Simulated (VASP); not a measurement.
# Si (Imma) in VASP: single point with r2SCAN

Aim: the single point of Si with r2SCAN.

All numbers are computed with VASP 6.6.1; they aren't measurements. Logs are shortened: lines on timing, memory, paths and dates and some standing lists are left out, and cuts for length are marked.

## Step 1: The cell of the first run

It takes space group Imma (No. 74, orthorhombic). Conventional cell: a = 4.506 Å, b = 4.743 Å, c = 2.659 Å, α = 90.00°, β = 90.00°, γ = 90.00°. Within 3.1 Å of Si (site symmetry mm2) lie 10 Si at 2.35 to 3.10 Å.

## Step 2: Single point, r2SCAN (strain -0.0500 x Voigt [1, 0, 0, 0, 0, 0])

The input, POSCAR:

```
Si
1.0
   -2.2528036893      2.3713723045      1.3292653899
    2.2528036893     -2.3713723045      1.3292653899
    2.2528036893      2.3713723045     -1.3292653899
Si
2
Direct
    0.2500000000      0.7500000000      0.5000000000
    0.5000000000      0.5000000000      0.0000000000
```

The input, INCAR.step1:

```
SYSTEM = Si
ALGO = Normal
EDIFF = 1E-4
ENCUT = 520
GGA = PE
ISMEAR = 0
LASPH = .True.
LCHARG = .False.
LREAL = .False.
LWAVE = .True.
NBANDS = 11
NELM = 80
PREC = Accurate
SIGMA = 0.15
```

The input, INCAR.step2:

```
SYSTEM = Si
ALGO = Normal
EDIFF = 1E-7
ENCUT = 520
ISIF = 2
ISMEAR = 0
ISTART = 1
LASPH = .True.
LCHARG = .False.
LMIXTAU = .True.
LREAL = .False.
LWAVE = .False.
METAGGA = R2SCAN
NBANDS = 11
NELM = 80
PREC = Accurate
SIGMA = 0.15
```

The input, KPOINTS:

```
k-points
0
Gamma
  20 20 20
  0 0 0
```

Potentials or basis: VASP PAW PBE potentials, release 64 (Si).

Launch:

```bash
$ cat potpaw_PBE.64/Si/POTCAR > POTCAR
$ cp INCAR.step1 INCAR
$ mpirun -np 1 vasp_std > vasp.out
$ cp INCAR.step2 INCAR
$ mpirun -np 1 vasp_std > vasp.out
```

OUTCAR:

```text
SYSTEM = Si
   EDIFF = 1E-7
   ENCUT = 520
   ISIF = 2
   ISMEAR = 0
   ISTART = 1
   LASPH = .True.
   LREAL = .False.
   METAGGA = R2SCAN
   NELM = 80
   PREC = Accurate

 ion  position               nearest neighbor table
   1  0.250  0.750  0.500-   2 2.35   2 2.35   2 2.46   2 2.46   2 3.01   2 3.01   2 3.10   2 3.10

   2  0.500  0.500  0.000-   1 2.35   1 2.35   1 2.46   1 2.46   1 3.01   1 3.01   1 3.10   1 3.10

  LATTYP: Found a body centered orthorhombic cell.
 ALAT       =     2.6585307798
 B/A-ratio  =     1.6947734489
 C/A-ratio  =     1.7839720514

  Lattice vectors:

 A1 = (   2.2528036893,  -2.3713723045,   1.3292653899)
 A2 = (  -2.2528036893,  -2.3713723045,  -1.3292653899)
 A3 = (   2.2528036893,   2.3713723045,  -1.3292653899)

Analysis of symmetry for initial positions (statically):
=====================================================================
 Subroutine PRICEL returns:
 Original cell was already a primitive cell.

 Routine SETGRP: Setting up the symmetry group for a
 body centered orthorhombic supercell.

 Subroutine GETGRP returns: Found  8 space group operations
 (whereof  4 operations were pure point group operations)
 out of a pool of  8 trial point group operations.

The static configuration has the point symmetry C_2v.
 The point group associated with its full space group is D_2h.

Analysis of symmetry for dynamics (positions and initial velocities):
=====================================================================
 Subroutine PRICEL returns:
 Original cell was already a primitive cell.

 Routine SETGRP: Setting up the symmetry group for a
 body centered orthorhombic supercell.

 Subroutine GETGRP returns: Found  8 space group operations
 (whereof  4 operations were pure point group operations)
 out of a pool of  8 trial point group operations.

The dynamic configuration has the point symmetry C_2v.
 The point group associated with its full space group is D_2h.

 Subroutine INISYM returns: Found  8 space group operations
 (whereof  4 operations are pure point group operations),
 and found     1 'primitive' translations

----------------------------------------------------------------------------------------

                                     Primitive cell

  volume of cell :      28.4050

  direct lattice vectors                    reciprocal lattice vectors
    -2.252803689  2.371372304  1.329265390     0.000000000  0.210848376  0.376147610
     2.252803689 -2.371372304  1.329265390     0.221945659  0.000000000  0.376147610
     2.252803689  2.371372304 -1.329265390     0.221945659  0.210848376  0.000000000

  length of vectors
     3.530648318  3.530648318  3.530648318     0.431212317  0.436745808  0.306132183

  position of ions in fractional coordinates (direct lattice)
     0.250000000  0.750000000  0.500000000
     0.500000000  0.500000000  0.000000000

  ion indices of the primitive-cell ions
   primitive index   ion index
                 1           1
                 2           2

----------------------------------------------------------------------------------------

 KPOINTS: k-points

Automatic generation of k-mesh.
 Grid dimensions read from file:
 generate k-points for:   20   20   20

 Generating k-lattice:

  Cartesian coordinates                     Fractional coordinates (reciprocal lattice)
     0.000000000  0.010542419  0.018807381     0.050000000  0.000000000 -0.000000000
     0.011097283  0.000000000  0.018807381     0.000000000  0.050000000 -0.000000000
     0.011097283  0.010542419  0.000000000     0.000000000 -0.000000000  0.050000000

  Length of vectors
     0.021560616  0.021837290  0.015306609

  Shift w.r.t. Gamma in fractional coordinates (k-lattice)
     0.000000000  0.000000000  0.000000000

 Subroutine IBZKPT returns following result:
 ===========================================

 Found   1166 irreducible k-points:

 Following reciprocal coordinates:
            Coordinates               Weight
  0.000000  0.000000  0.000000      1.000000
  0.050000  0.000000 -0.000000      4.000000
  0.100000 -0.000000  0.000000      4.000000
  0.150000 -0.000000  0.000000      4.000000
  0.200000 -0.000000  0.000000      4.000000
  0.250000  0.000000 -0.000000      4.000000
[... 16 lines left out ...]
 -0.450000  0.050000 -0.000000      8.000000
 -0.400000  0.050000 -0.000000      8.000000
 [... further k-points ...]
   k-points           NKPTS =   1166   k-points in BZ     NKDIM =   1166   number of bands    NBANDS=     11
   number of dos      NEDOS =    301   number of ions     NIONS =      2
   total plane-waves  NPLWV =  21952
   dimension x,y,z NGX =    28 NGY =   28 NGZ =   28
   dimension x,y,z NGXF=    56 NGYF=   56 NGZF=   56
   ions per type =               2
   NGX,Y,Z   is equivalent  to a cutoff of  13.18, 13.18, 13.18 a.u.
   NGXF,Y,Z  is equivalent  to a cutoff of  26.37, 26.37, 26.37 a.u.
 SYSTEM =  Si
   PREC   = accura    normal or accurate (medium, high low for compatibility)
   ISTART =      1    job   : 0-new  1-cont  2-samecut
   ICHARG =      0    charge: 1-file 2-atom 10-const
   ISPIN  =      1    spin polarized calculation?
   LNONCOLLINEAR =      F non collinear calculations
   LSORBIT =      F    spin-orbit coupling
   LASPH  =      T    aspherical Exc in radial PAW
   ENCUT  =  520.0 eV  38.22 Ry    6.18 a.u.   6.56  6.56  6.56*2*pi/ulx,y,z
   NELM   =     80;   NELMIN=  2; NELMDL=  0     # of ELM steps
   EDIFF  = 0.1E-06   stopping-criterion for ELM
   LREAL  =      F    real-space projection
   EDIFFG = 0.1E-05   stopping-criterion for IOM
   NSW    =      0    number of steps for IOM
   IBRION =     -1    ionic relax: 0-MD 1-quasi-New 2-CG
   NFREE  =      0    steps in history (QN), initial steepest desc. (CG)
   ISIF   =      2    stress and relaxation
   ISYM   =      2    0-nonsym 1-usesym 2-fastsym
   POTIM  = 0.5000    time-step for ionic-motion
   TEBEG  =    0.0;   TEEND  =   0.0 temperature during run
   PSTRESS=    0.0 pullay stress
   NELECT =       8.0000    total number of electrons
   NUPDOWN=      -1.0000    fix difference up-down
   EMIN   =  10.00;   EMAX   =-10.00  energy-range for DOS
   EFERMI =   0.00;   METHOD = LEGACY
   ISMEAR =     0;   SIGMA  =   0.15  broadening in eV -4-tet -1-fermi 0-gaus
   EFERMI_NEDOS =   21; number of points for ismear=-14 and -15
   IALGO  =     38    algorithm
   IMIX   =      4    mixing-type and parameters
     AMIX     =   0.40;   BMIX     =  1.00
     AMIX_MAG =   1.60;   BMIX_MAG =  1.00
  volume/ion in A,a.u.               =      14.20        95.84
  Fermi-wavevector in a.u.,A,eV,Ry     =   1.073099  2.027864 15.667681  1.151542
  Thomas-Fermi vector in A             =   2.208889
   LORBIT       =      0    0 simple, 1 ext, 2 COOP (PROOUT), +10 PAW based schemes
   METAGGA = R2SCAN    functional components
   LHFCALC =     F    Hartree Fock is set to
   AEXX    =    0.0000 exact exchange contribution
   IVDW    =     0    specifies the selected vdW correction
   LEPSILON=     F    determine dielectric tensor
   LRPA    =     F    only Hartree local field effects (RPA)
 non-spin polarized calculation
 Gauss-broadening in eV      SIGMA  =   0.15
  energy-cutoff  :      520.00
  volume of cell :       28.40
 maximum number of plane-waves:       785
   NGX = 13   NGY = 13   NGZ = 13

 number of electron       8.0000000 magnetization

 Free energy of the ion-electron system (eV)
  ---------------------------------------------------
  ext. energy  EPLUGINS =         0.00000000
  ---------------------------------------------------
  free energy    TOTEN  =       -16.57762122 eV

  energy without entropy =      -16.57025800  energy(sigma->0) =      -16.57393961

 E-fermi :  10.0931     XC(G=0): -11.8080

 val. band max:       10.0921993819   @ k =   0.5000   0.3000   0.0000
 cond. band min:      10.0996281525   @ k =   0.0500   0.3000   0.0000
 fundamental gap:      0.0074287706
 Fermi energy:        10.0931426928

 k-point     1 :       0.0000    0.0000    0.0000
  band No.  band energies     occupation
      1      -5.0845      2.00000
      2       7.0552      2.00000
      3       7.8889      2.00000
      4       9.0425      2.00000
      5      11.8024      0.00000
      6      17.9403      0.00000
      7      19.2718      0.00000
      8      19.7443      0.00000
      9      20.6844      0.00000
     10      21.3456      0.00000
     11      22.3681      0.00000

 k-point     2 :       0.0500    0.0000   -0.0000
  band No.  band energies     occupation
      1      -5.0137      2.00000
      2       7.0269      2.00000
      3       7.6745      2.00000
      4       9.3709      2.00000
      5      11.9577      0.00000
      6      17.3933      0.00000
      7      18.5738      0.00000
      8      19.3050      0.00000
      9      20.8394      0.00000
     10      21.2224      0.00000
     11      22.3682      0.00000

 k-point     3 :       0.1000   -0.0000    0.0000
  band No.  band energies     occupation
      1      -4.8013      2.00000
      2       6.9609      2.00000
      3       7.3301      2.00000
      4      10.0443      1.35452
      5      12.4012      0.00000
      6      16.1833      0.00000
      7      17.0582      0.00000
      8      18.8210      0.00000
      9      19.6207      0.00000
     10      20.4361      0.00000
     11      23.0381      0.00000

 k-point     4 :       0.1500   -0.0000    0.0000
  band No.  band energies     occupation
      1      -4.4480      2.00000
      2       6.8976      2.00000
      3       7.0529      2.00000
      4      10.7920      0.00000
      5      13.0753      0.00000
      6      14.6007      0.00000
      7      15.7386      0.00000
      8      17.9800      0.00000
      9      18.2085      0.00000
     10      19.4226      0.00000
     11      23.6512      0.00000
[... 239 lines left out ...]
 k-point    22 :       0.5000    0.0500    0.0000
  band No.  band energies     occupation
      1       0.8137      2.00000
      2       3.0813      2.00000
      3       7.0568      2.00000
      4       8.0248      2.00000
      5       9.6935      1.99984
      6      11.6645      0.00000
      7      14.2894      0.00000
      8      16.2496      0.00000
      9      19.9980      0.00000
     10      22.0724      0.00000
     11      23.0568      0.00000

 k-point    23 :      -0.4500    0.0500   -0.0000
  band No.  band energies     occupation
      1      -0.3321      2.00000
      2       4.5080      2.00000
      3       6.6457      2.00000
      4       7.7932      2.00000
      5      10.3064      0.04437
      6      12.2776      0.00000
      7      14.4731      0.00000
      8      16.3341      0.00000
      9      18.8452      0.00000
     10      20.7699      0.00000
     11      24.4549      0.00000

 k-point    24 :      -0.4000    0.0500   -0.0000
  band No.  band energies     occupation
      1      -1.3885      2.00000
      2       5.8643      2.00000
      3       6.5004      2.00000
      4       7.5679      2.00000
      5      11.1128      0.00000
      6      13.0795      0.00000
      7      14.7984      0.00000
      8      16.2168      0.00000
      9      17.8681      0.00000
     10      19.3165      0.00000
     11      25.4349      0.00000

 [... further k-points ...]
[... 5 lines left out ...]
  --------------------------------------------------------------------------------------
  -------------------------------------------------------------------------------------
  Total        3.6014586      1.0038264      1.0105458      0.0000000      0.0000000      0.0000000
  in kB      203.1394317     56.6205960     56.9995999      0.0000000      0.0000000      0.0000000
  external PRESSURE =     105.5865425 kB  Pullay stress =       0.0000000 kB

 VOLUME and BASIS-vectors are now :
 -----------------------------------------------------------------------------
  energy-cutoff  :      520.00
  volume of cell :       28.40
      direct lattice vectors                 reciprocal lattice vectors
    -2.252803689  2.371372304  1.329265390     0.000000000  0.210848376  0.376147610
     2.252803689 -2.371372304  1.329265390     0.221945659  0.000000000  0.376147610
     2.252803689  2.371372304 -1.329265390     0.221945659  0.210848376  0.000000000

 POSITION                                       TOTAL-FORCE (eV/Angst)
 -----------------------------------------------------------------------------------
      2.25280     -0.00000      0.66463        -0.000000     -0.000000     -0.295791
      0.00000      0.00000      1.32927         0.000000      0.000000      0.295791
 -----------------------------------------------------------------------------------
    total drift:                                0.000000      0.000000      0.000000

  FREE ENERGIE OF THE ION-ELECTRON SYSTEM (eV)
  ---------------------------------------------------
  free  energy   TOTEN  =       -16.5776212221 eV

  energy  without entropy=      -16.5702579985  energy(sigma->0) =      -16.57393961
```

It took 17 min on 1 thread of AMD EPYC 9R45 (Zen 5), shared host; peak memory 0.36 GiB.

What came out:

| Item | Value |
| --- | --- |
| Free energy | -16.5776 eV |
| Pressure | 10.6 GPa |
| Largest force | 0.296 eV/Å |
| Band gap on the k mesh | zero (bands 4 and 5 overlap by 8.16 eV) |

Forces in eV/Å, atoms in the order of the input:
```
Si   0.000  0.000 -0.296
Si   0.000  0.000  0.296
```

Caveat: the cell differs from its parent crystal (strain -0.0500 x Voigt [1, 0, 0, 0, 0, 0]); the stress differs along the axes, from 6 to 20 GPa; the PAW data sets were made with another functional, which shifts forces and pressure a little.
